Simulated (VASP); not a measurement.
Runs of VASP 6.6.1 on Si. The structure is that of space group Fd-3m (No. 227), or close to it. The cells are those of the table. 

```csv
task,cell,k mesh,smearing,gap on the mesh (eV),pressure (GPa)
relaxation of cell and atoms,"relaxed from a = 3.819 Å, angles 60.0°, 2 atoms",12 × 12 × 12,gaussian 0.02 eV,0.44,0.0
single point,"a = 3.847 Å, angles 60.0°, 2 atoms",6 × 6 × 6,gaussian 0.1 eV,(a),-1.8
single point,"a = 3.819 Å, angles 60.0°, 2 atoms",10 × 10 × 10,gaussian 0.02 eV,0.45,0.1
single point,"a = 3.819 Å, angles 60.0°, 2 atoms",12 × 12 × 12,gaussian 0.02 eV,0.44,0.1
```

Alike in all rows: level LDA; potentials or basis VASP PAW LDA potentials, release 64 (Si); no spin polarisation; cutoff (eV) 500.

Estimate the missing entries.

(a) 0.61.

A k mesh can miss the band edges.

Cost: 4 timed runs behind this (inputs of 2 atoms) needed 8.8 to 14 s of wall time each, on one MPI rank of Intel Xeon (Emerald Rapids) or Intel Xeon 8481C. The hosts were shared, so the times are rough.
